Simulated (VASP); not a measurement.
# AlRu (Pm-3m) in VASP: notebook

AlRu is run at these levels: PBE; tasks: vibrations by perturbation theory.

All numbers are computed with VASP 6.6.1; they aren't measurements. Logs are shortened: lines on timing, memory, paths and dates and some standing lists are left out, and cuts for length are marked.

## (1) The cell of the first run

The structure is cubic, space group Pm-3m (No. 221). Conventional cell: a = 2.982 Å, b = 2.982 Å, c = 2.982 Å, α = 90.00°, β = 90.00°, γ = 90.00°. Al (site symmetry m-3m) has 8 Ru at 2.58 Å and 6 Al at 2.98 Å within 3.4 Å. Ru (site symmetry m-3m) has 8 Al at 2.58 Å and 6 Ru at 2.98 Å within 3.4 Å.

## (2) Vibrations by perturbation theory, PBE

The input, INCAR:

```
SYSTEM = AlRu
PREC = Accurate ; ENCUT = 500
EDIFF = 1E-8 ; ISMEAR = 1
SIGMA = 0.1 ; LREAL = .FALSE.
LASPH = .TRUE. ; NELM = 120
ALGO = Normal ; ISIF = 2
LWAVE = .FALSE. ; LCHARG = .FALSE.
GGA = PE ; IBRION = 8
NSW = 1 ; GGA_COMPAT = .FALSE.
```

The input, KPOINTS:

```
regular mesh
0
G
  8 8 8
  0 0 0
```

The input, POSCAR:

```
AlRu
1.0
    2.9815945741      0.0000000000      0.0000000000
    0.0000000000      2.9815945741      0.0000000000
    0.0000000000      0.0000000000      2.9815945741
Al Ru
1 1
Direct
    0.0000000000      0.0000000000      0.0000000000
    0.5000000000      0.5000000000      0.5000000000
```

Potentials or basis: VASP PAW PBE potentials, release 64 (Al, Ru_pv).

Run with:

```sh
> cat potpaw_PBE.64/Al/POTCAR potpaw_PBE.64/Ru_pv/POTCAR > POTCAR
> mpirun -np 1 vasp_std > vasp.out
```

OUTCAR:

```text
SYSTEM = AlRu
   PREC = Accurate
   ENCUT = 500
   EDIFF = 1E-8
   ISMEAR = 1
   LREAL = .FALSE.
   LASPH = .TRUE.
   NELM = 120
   ISIF = 2
   GGA = PE
   IBRION = 8
   NSW = 1

 ion  position               nearest neighbor table
   1  0.000  0.000  0.000-   2 2.58   2 2.58   2 2.58   2 2.58   2 2.58   2 2.58   2 2.58   2 2.58

   2  0.500  0.500  0.500-   1 2.58   1 2.58   1 2.58   1 2.58   1 2.58   1 2.58   1 2.58   1 2.58

  LATTYP: Found a simple cubic cell.
 ALAT       =     2.9815945741

  Lattice vectors:

 A1 = (   2.9815945741,   0.0000000000,   0.0000000000)
 A2 = (   0.0000000000,   2.9815945741,   0.0000000000)
 A3 = (   0.0000000000,   0.0000000000,   2.9815945741)

Analysis of symmetry for initial positions (statically):
=====================================================================
 Subroutine PRICEL returns:
 Original cell was already a primitive cell.

 Routine SETGRP: Setting up the symmetry group for a
 simple cubic supercell.

 Subroutine GETGRP returns: Found 48 space group operations
 (whereof 48 operations were pure point group operations)
 out of a pool of 48 trial point group operations.

The static configuration has the point symmetry O_h .

Analysis of symmetry for dynamics (positions and initial velocities):
=====================================================================
 Subroutine PRICEL returns:
 Original cell was already a primitive cell.

 Routine SETGRP: Setting up the symmetry group for a
 simple cubic supercell.

 Subroutine GETGRP returns: Found 48 space group operations
 (whereof 48 operations were pure point group operations)
 out of a pool of 48 trial point group operations.

The dynamic configuration has the point symmetry O_h .

 Subroutine INISYM returns: Found 48 space group operations
 (whereof 48 operations are pure point group operations),
 and found     1 'primitive' translations

----------------------------------------------------------------------------------------

                                     Primitive cell

  volume of cell :      26.5061

  direct lattice vectors                    reciprocal lattice vectors
     2.981594574  0.000000000  0.000000000     0.335391005  0.000000000  0.000000000
     0.000000000  2.981594574  0.000000000     0.000000000  0.335391005  0.000000000
     0.000000000  0.000000000  2.981594574     0.000000000  0.000000000  0.335391005

  length of vectors
     2.981594574  2.981594574  2.981594574     0.335391005  0.335391005  0.335391005

  position of ions in fractional coordinates (direct lattice)
     0.000000000  0.000000000  0.000000000
     0.500000000  0.500000000  0.500000000

  ion indices of the primitive-cell ions
   primitive index   ion index
                 1           1
                 2           2

----------------------------------------------------------------------------------------

 KPOINTS: regular mesh

Automatic generation of k-mesh.
 Grid dimensions read from file:
 generate k-points for:    8    8    8

 Generating k-lattice:

  Cartesian coordinates                     Fractional coordinates (reciprocal lattice)
     0.041923876  0.000000000  0.000000000     0.125000000  0.000000000  0.000000000
     0.000000000  0.041923876  0.000000000     0.000000000  0.125000000  0.000000000
     0.000000000  0.000000000  0.041923876     0.000000000  0.000000000  0.125000000

  Length of vectors
     0.041923876  0.041923876  0.041923876

  Shift w.r.t. Gamma in fractional coordinates (k-lattice)
     0.000000000  0.000000000  0.000000000

 Subroutine IBZKPT returns following result:
 ===========================================

 Found     35 irreducible k-points:

 Following reciprocal coordinates:
            Coordinates               Weight
  0.000000  0.000000  0.000000      1.000000
  0.125000  0.000000  0.000000      6.000000
  0.250000  0.000000  0.000000      6.000000
  0.375000  0.000000  0.000000      6.000000
  0.500000  0.000000  0.000000      3.000000
  0.125000  0.125000  0.000000     12.000000
[... 16 lines left out ...]
  0.375000  0.375000  0.125000     24.000000
  0.500000  0.375000  0.125000     24.000000
 [... further k-points ...]
[... 18 lines left out ...]
   EDIFF  = 0.1E-07   stopping-criterion for ELM
   LREAL  =      F    real-space projection
   EDIFFG = 0.1E-06   stopping-criterion for IOM
   NSW    =      1    number of steps for IOM
   IBRION =      8    ionic relax: 0-MD 1-quasi-New 2-CG
   NFREE  =      0    steps in history (QN), initial steepest desc. (CG)
   ISIF   =      2    stress and relaxation
   ISYM   =      2    0-nonsym 1-usesym 2-fastsym
   POTIM  = 0.5000    time-step for ionic-motion
   TEBEG  =    0.0;   TEEND  =   0.0 temperature during run
   PSTRESS=    0.0 pullay stress
   NELECT =      17.0000    total number of electrons
   NUPDOWN=      -1.0000    fix difference up-down
   EMIN   =  10.00;   EMAX   =-10.00  energy-range for DOS
   EFERMI =   0.00;   METHOD = LEGACY
   ISMEAR =     1;   SIGMA  =   0.10  broadening in eV -4-tet -1-fermi 0-gaus
   EFERMI_NEDOS =   21; number of points for ismear=-14 and -15
   IALGO  =     38    algorithm
   IMIX   =      4    mixing-type and parameters
     AMIX     =   0.40;   BMIX     =  1.00
     AMIX_MAG =   1.60;   BMIX_MAG =  1.00
  volume/ion in A,a.u.               =      13.25        89.44
  Fermi-wavevector in a.u.,A,eV,Ry     =   1.411809  2.667932 27.119188  1.993204
  Thomas-Fermi vector in A             =   2.533622
   LORBIT       =      0    0 simple, 1 ext, 2 COOP (PROOUT), +10 PAW based schemes
   GGA     = PE    functional components
   LHFCALC =     F    Hartree Fock is set to
   AEXX    =    0.0000 exact exchange contribution
   IVDW    =     0    specifies the selected vdW correction
   LEPSILON=     F    determine dielectric tensor
   LRPA    =     F    only Hartree local field effects (RPA)
 non-spin polarized calculation
 Methfessel and Paxton  Order N= 1 SIGMA  =   0.10
  energy-cutoff  :      500.00
  volume of cell :       26.51
 maximum number of plane-waves:       691
 NGX is ok and might be reduce to    24

--------------------------------------- Ionic step        1  -------------------------------------------

 number of electron      16.9999996 magnetization

 Free energy of the ion-electron system (eV)
  ---------------------------------------------------
  ext. energy  EPLUGINS =         0.00000000
  ---------------------------------------------------
  free energy    TOTEN  =       -14.21075738 eV

  energy without entropy =      -14.20887535  energy(sigma->0) =      -14.21013003

 E-fermi :  10.9450     XC(G=0): -12.6150

 val. band max:       10.8876672998   @ k =   0.2500   0.1250   0.0000
 cond. band min:      10.9723892000   @ k =   0.5000   0.3750   0.2500
 fundamental gap:      0.0847219002
 Fermi energy:        10.9450195866

 k-point     1 :       0.0000    0.0000    0.0000
  band No.  band energies     occupation
      1     -30.8730      2.00000
      2     -30.8730      2.00000
      3     -30.8730      2.00000
      4       1.1247      2.00000
      5       7.2530      2.00000
      6       7.2530      2.00000
      7      11.0688     -0.07087
      8      11.0688     -0.07087
      9      11.0688     -0.07087
     10      16.9871      0.00000
     11      16.9871      0.00000
     12      16.9871      0.00000
[... 331 lines left out ...]
 k-point    24 :       0.5000    0.3750    0.1250
  band No.  band energies     occupation
      1     -31.0633      2.00000
      2     -31.0293      2.00000
      3     -30.8685      2.00000
      4       5.0179      2.00000
      5       7.4120      2.00000
      6       8.1766      2.00000
      7       8.8062      2.00000
      8      10.4401      2.00000
      9      10.9807      0.43628
     10      12.9030     -0.00000
     11      16.9668      0.00000
     12      17.2491      0.00000

 [... further k-points ...]

------------------------ aborting loop because EDIFF is reached ----------------------------------------

  FORCE on cell =-STRESS in cart. coord.  units (eV):
  Direction    XX          YY          ZZ          XY          YZ          ZX
  --------------------------------------------------------------------------------------
  -------------------------------------------------------------------------------------
  Total        0.8402073      0.8402073      0.8402073      0.0000000     -0.0000000      0.0000000
  in kB       50.7868494     50.7868494     50.7868494      0.0000000     -0.0000000      0.0000000
  external PRESSURE =      50.7868494 kB  Pullay stress =       0.0000000 kB

 VOLUME and BASIS-vectors are now :
 -----------------------------------------------------------------------------
  energy-cutoff  :      500.00
  volume of cell :       26.51
      direct lattice vectors                 reciprocal lattice vectors
     2.981594574  0.000000000  0.000000000     0.335391005  0.000000000  0.000000000
     0.000000000  2.981594574  0.000000000     0.000000000  0.335391005  0.000000000
     0.000000000  0.000000000  2.981594574     0.000000000  0.000000000  0.335391005

 POSITION                                       TOTAL-FORCE (eV/Angst)
 -----------------------------------------------------------------------------------
      0.00000      0.00000      0.00000         0.000000      0.000000      0.000000
      1.49080      1.49080      1.49080         0.000000      0.000000      0.000000
 -----------------------------------------------------------------------------------
    total drift:                                0.000000     -0.000000     -0.000000

  FREE ENERGIE OF THE ION-ELECTRON SYSTEM (eV)
  ---------------------------------------------------
  free  energy   TOTEN  =       -14.2107573756 eV

  energy  without entropy=      -14.2088753468  energy(sigma->0) =      -14.21013003

[... ionic steps 2 to 3 ...]

--------------------------------------- Ionic step        4  -------------------------------------------

------------------------ aborting loop because EDIFF is reached ----------------------------------------

[... ionic steps 5 to 6 ...]

--------------------------------------- Ionic step        7  -------------------------------------------

 Free energy of the ion-electron system (eV)
  ---------------------------------------------------
  ---------------------------------------------------
  free energy    TOTEN  =        -0.64975563 eV

  energy without entropy =       -0.64975562

------------------------ aborting loop because EDIFF is reached ----------------------------------------

 INTERNAL STRAIN TENSOR  FOR ION    2  DIRECTION 1   (eV/Angst):
 -----------------------------------------------------------------------------
     0.04830  0.00000  0.00000
     0.00000 -0.00288  0.00000
     0.00000  0.00000 -0.00288

 INTERNAL STRAIN TENSOR FOR ION    2 for displacements in x,y,z  (eV/Angst):
          X           Y           Z          XY          YZ          ZX
  --------------------------------------------------------------------------------
  x     0.00000     0.00000     0.00000     0.00000     0.00000     0.00000
  y     0.00000     0.00000     0.00000     0.00000     0.00000     0.00000
  z     0.00000     0.00000     0.00000     0.00000     0.00000     0.00000

 SECOND DERIVATIVES (NOT SYMMETRIZED)
 ------------------------------------
               1X          1Y          1Z          2X          2Y          2Z
  1X    -8.083323    0.000000    0.000000    8.083323   -0.000000   -0.000000
  1Y    -0.000000   -8.083323    0.000000    0.000000    8.083323   -0.000000
  1Z    -0.000000   -0.000000   -8.083323    0.000000    0.000000    8.083323
  2X     8.087694   -0.000000    0.000000   -8.087694    0.000000   -0.000000
  2Y    -0.000000    8.087694    0.000000    0.000000   -8.087694   -0.000000
  2Z     0.000000    0.000000    8.087694   -0.000000   -0.000000   -8.087694

 Eigenvectors and eigenvalues of the dynamical matrix
 ----------------------------------------------------

   1 f  =    9.632118 THz    60.520379 2PiTHz  321.292856 cm-1    39.835219 meV
             X         Y         Z           dx          dy          dz
      0.000000  0.000000  0.000000    -0.888372   -0.000000    0.000000
      1.490797  1.490797  1.490797     0.459124   -0.000000    0.000000
[... 21 lines left out ...]
   6 f/i=    0.001062 THz     0.006672 2PiTHz    0.035422 cm-1     0.004392 meV
             X         Y         Z           dx          dy          dz
      0.000000  0.000000  0.000000    -0.000000   -0.000000   -0.459124
      1.490797  1.490797  1.490797     0.000000    0.000000   -0.888372

--------------------------------------------------------------------------------------------------------

 ELASTIC MODULI CONTR FROM IONIC RELAXATION (kBar)
 Direction    XX          YY          ZZ          XY          YZ          ZX
 --------------------------------------------------------------------------------
 XX           0.0000      0.0000      0.0000      0.0000      0.0000      0.0000
 YY           0.0000      0.0000      0.0000      0.0000      0.0000      0.0000
 ZZ           0.0000      0.0000      0.0000      0.0000      0.0000      0.0000
 XY           0.0000      0.0000      0.0000      0.0000      0.0000      0.0000
 YZ           0.0000      0.0000      0.0000      0.0000      0.0000      0.0000
 ZX           0.0000      0.0000      0.0000      0.0000      0.0000      0.0000
 --------------------------------------------------------------------------------
```

Wall time 92 s (1 thread of Intel Xeon 8259CL, shared host); peak memory 0.2 GiB.

What came out:

| Quantity | Value |
| --- | --- |
| Highest phonon frequency at Γ | 321 cm⁻¹ |

Phonon frequencies in cm⁻¹ (negative: imaginary):
| q point | frequencies |
| --- | --- |
| (0.000, 0.000, 0.000) | 0 0 0 321 321 321 |

Caveat: the cell stands under pressure or tension, which shifts response properties.

## (3) Vibrations by perturbation theory, PBE

This run uses another cell than the first one, of 13.39 Å³/atom.

The input, INCAR:

```
SYSTEM = AlRu
PREC = Accurate
ENCUT = 500
EDIFF = 1E-8
ISMEAR = 1
SIGMA = 0.1
LREAL = .FALSE.
LASPH = .TRUE.
NELM = 120
ALGO = Normal
ISIF = 2
LWAVE = .FALSE.
LCHARG = .FALSE.
GGA = PE
IBRION = 8
NSW = 1
GGA_COMPAT = .FALSE.
```

KPOINTS is that of step 2.

The input, POSCAR:

```
AlRu
1.0
    2.9916000000      0.0000000000      0.0000000000
    0.0000000000      2.9916000000      0.0000000000
    0.0000000000      0.0000000000      2.9916000000
Al Ru
1 1
Direct
    0.0000000000      0.0000000000      0.0000000000
    0.5000000000      0.5000000000      0.5000000000
```

Potentials or basis: VASP PAW PBE potentials, release 64 (Al, Ru_pv).

Run with:

```sh
> cat potpaw_PBE.64/Al/POTCAR potpaw_PBE.64/Ru_pv/POTCAR > POTCAR
> mpirun -np 1 vasp_std > vasp.out
```

OUTCAR:

```text
SYSTEM = AlRu
   PREC = Accurate
   ENCUT = 500
   EDIFF = 1E-8
   ISMEAR = 1
   LREAL = .FALSE.
   LASPH = .TRUE.
   NELM = 120
   ISIF = 2
   GGA = PE
   IBRION = 8
   NSW = 1

 ion  position               nearest neighbor table
   1  0.000  0.000  0.000-   2 2.59   2 2.59   2 2.59   2 2.59   2 2.59   2 2.59   2 2.59   2 2.59

   2  0.500  0.500  0.500-   1 2.59   1 2.59   1 2.59   1 2.59   1 2.59   1 2.59   1 2.59   1 2.59

  LATTYP: Found a simple cubic cell.
 ALAT       =     2.9916000000

  Lattice vectors:

 A1 = (   2.9916000000,   0.0000000000,   0.0000000000)
 A2 = (   0.0000000000,   2.9916000000,   0.0000000000)
 A3 = (   0.0000000000,   0.0000000000,   2.9916000000)

Analysis of symmetry for initial positions (statically):
[... 592 lines left out ...]
  energy without entropy =       -0.65017964

------------------------ aborting loop because EDIFF is reached ----------------------------------------

 INTERNAL STRAIN TENSOR  FOR ION    2  DIRECTION 1   (eV/Angst):
 -----------------------------------------------------------------------------
     0.04742  0.00000  0.00000
     0.00000 -0.00262 -0.00000
     0.00000 -0.00000 -0.00262

 INTERNAL STRAIN TENSOR FOR ION    2 for displacements in x,y,z  (eV/Angst):
          X           Y           Z          XY          YZ          ZX
  --------------------------------------------------------------------------------
  x     0.00000     0.00000     0.00000     0.00000     0.00000     0.00000
  y     0.00000     0.00000     0.00000     0.00000     0.00000     0.00000
  z     0.00000     0.00000     0.00000     0.00000     0.00000     0.00000

 SECOND DERIVATIVES (NOT SYMMETRIZED)
 ------------------------------------
               1X          1Y          1Z          2X          2Y          2Z
  1X    -7.770315   -0.000000   -0.000000    7.770315    0.000000    0.000000
  1Y    -0.000000   -7.770315   -0.000000    0.000000    7.770315    0.000000
  1Z    -0.000000   -0.000000   -7.770315    0.000000    0.000000    7.770315
  2X     7.766784    0.000000   -0.000000   -7.766784   -0.000000    0.000000
  2Y     0.000000    7.766784    0.000000   -0.000000   -7.766784   -0.000000
  2Z     0.000000    0.000000    7.766784   -0.000000   -0.000000   -7.766784

 Eigenvectors and eigenvalues of the dynamical matrix
 ----------------------------------------------------

   1 f  =    9.442796 THz    59.330834 2PiTHz  314.977756 cm-1    39.052247 meV
             X         Y         Z           dx          dy          dz
      0.000000  0.000000  0.000000     0.000000    0.888465   -0.000000
      1.495800  1.495800  1.495800    -0.000000   -0.458944    0.000000
[... 21 lines left out ...]
   6 f/i=    0.000875 THz     0.005499 2PiTHz    0.029191 cm-1     0.003619 meV
             X         Y         Z           dx          dy          dz
      0.000000  0.000000  0.000000     0.324522   -0.324522    0.000000
      1.495800  1.495800  1.495800     0.628240   -0.628240    0.000000

--------------------------------------------------------------------------------------------------------

 ELASTIC MODULI CONTR FROM IONIC RELAXATION (kBar)
 Direction    XX          YY          ZZ          XY          YZ          ZX
 --------------------------------------------------------------------------------
 XX           0.0000      0.0000      0.0000      0.0000      0.0000      0.0000
 YY           0.0000      0.0000      0.0000      0.0000      0.0000      0.0000
 ZZ           0.0000      0.0000      0.0000      0.0000      0.0000      0.0000
 XY           0.0000      0.0000      0.0000      0.0000      0.0000      0.0000
 YZ           0.0000      0.0000      0.0000      0.0000      0.0000      0.0000
 ZX           0.0000      0.0000      0.0000      0.0000      0.0000      0.0000
 --------------------------------------------------------------------------------
```

Run time: 98 s. Hardware: 1 thread of Intel Xeon 8259CL, shared host; peak memory 0.2 GiB.

What came out:

```yaml
Highest_phonon_frequency_at_Γ: 315 cm⁻¹
```

Phonon frequencies in cm⁻¹ (negative: imaginary):
| q point | frequencies |
| --- | --- |
| (0.000, 0.000, 0.000) | 0 0 0 315 315 315 |

Caveat: the cell stands under pressure or tension, which shifts response properties.

[end of part 1 of 2]
